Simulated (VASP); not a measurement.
Write the native input for VASP 6.6.1 that does the following.

```
Task                   : relaxation of cell and atoms
Functional             : PBE
Potentials or basis    : VASP PAW PBE potentials, release 64 (Ga_d, Sb)
Cutoff                 : 600 eV
k mesh                 : 12 × 12 × 2
Occupations            : gaussian, width 0.1 eV
Spin                   : no spin polarisation
Dipole correction      : no
Further INCAR settings : ALGO = Normal; EDIFF = 1e-06; IBRION = 2; EDIFFG = -0.01; NSW = 100; ISIF = 3
```

The structure of GaSb2 lies in POSCAR:

```
GaSb2
1.0
    3.3963126321      0.0000000000      0.0000000000
   -1.6981563161      2.9412930186      0.0000000000
    0.0000000000      0.0000000000     23.9862245385
Ga Sb
2 4
Direct
    0.0000000000      0.0000000000      0.0000000000
    0.0000000000      0.0000000000      0.5000000000
    0.3333333333      0.6666666667      0.9095082644
    0.3333333333      0.6666666667      0.5904917356
    0.6666666667      0.3333333333      0.0904917356
    0.6666666667      0.3333333333      0.4095082644
```

The cell was generated, and may not be a known phase.

One way to write it, as run:

INCAR

```
SYSTEM = GaSb2
  PREC = Accurate
  ENCUT = 600
  EDIFF = 1E-6
  ISMEAR = 0
  SIGMA = 0.1
  LREAL = .FALSE.
  LASPH = .TRUE.
  NELM = 80
  ALGO = Normal
  ISIF = 3
  LWAVE = .FALSE.
  LCHARG = .FALSE.
  GGA = PE
  IBRION = 2
  NSW = 100
  EDIFFG = -0.01
```

KPOINTS

```
regular mesh
0
G
  12 12 2
  0 0 0
```

Potentials or basis: VASP PAW PBE potentials, release 64 (Ga_d, Sb).

Launch:

```bash
$ cat potpaw_PBE.64/Ga_d/POTCAR potpaw_PBE.64/Sb/POTCAR > POTCAR
$ mpirun -np 1 vasp_std > vasp.out
```

Results of the run:

```
Relaxed cell                          : a = 3.441 Å, b = 3.441 Å, c = 23.462 Å, α = 90.00°, β = 90.00°, γ = 120.00°
Space group after relaxing (to 0.1 Å) : P6_3/mmc (No. 194)
Energy gained by relaxing             : 6.3 meV/atom
Ionic steps                           : 5
Pressure after relaxing               : 0.0 GPa
```

Caveat: the highest band is partly filled, so the run has too few bands; the relaxation moved the vacuum too, so the length across it says nothing of the material.

It took 8.8 min on 1 thread of AMD EPYC 9R45 96-Core Processor (Zen 5) (shared host), peak memory 0.56 GiB.
